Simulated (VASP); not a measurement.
CaPtCl, 6 atoms in the cell. The structure is tetragonal, space group P4/nmm (No. 129). Conventional cell: a = 3.975 Å, b = 3.975 Å, c = 6.960 Å, α = 90.00°, β = 90.00°, γ = 90.00°. Within 3.2 Å of Ca (site symmetry 4mm) lie 4 Cl at 2.41 Å and 5 Pt at 3.02 to 3.11 Å. Within 4.0 Å of Pt (site symmetry 4mm) lie 6 Ca at 3.02 to 3.85 Å and 4 Cl at 3.18 Å and 8 Pt at 3.45 to 3.97 Å. Cl (site symmetry -4m2) has 4 Ca at 2.41 Å and 4 Cl at 2.81 Å and 4 Pt at 3.18 Å within 3.2 Å. 

```yaml
Program: VASP 6.6.1
Task: single point
Functional: PBE0
Potentials_or_basis: VASP PAW PBE potentials, release 64 (Ca_sv, Pt, Cl)
Cutoff: 400 eV
k_mesh: 3 × 3 × 2
Occupations: fermi-dirac, width 0.1 eV
Spin: no spin polarisation
Dipole_correction: no
Grid_for_exact_exchange_PRECFOCK: Normal
Further_INCAR_settings: ALGO = Normal; EDIFF = 1e-06; NBANDS = 36
Share_of_exact_exchange: 0.25
```

Potentials or basis: VASP PAW PBE potentials, release 64 (Ca_sv, Pt, Cl).

Run with:

```sh
$ cat potpaw_PBE.64/Ca_sv/POTCAR potpaw_PBE.64/Pt/POTCAR potpaw_PBE.64/Cl/POTCAR > POTCAR
$ cp INCAR.step1 INCAR
$ mpirun -np 1 vasp_std > vasp.out
$ cp INCAR.step2 INCAR
$ mpirun -np 1 vasp_std > vasp.out
```

Hardware: 1 thread of Intel(R) Xeon(R) Processor (Emerald Rapids), on a shared host.

How long does it take, and how much memory?

Wall time 27 min on 1 thread of Intel(R) Xeon(R) Processor (Emerald Rapids), with other jobs on the host, peak memory 0.22 GiB. Counts: k points 6.
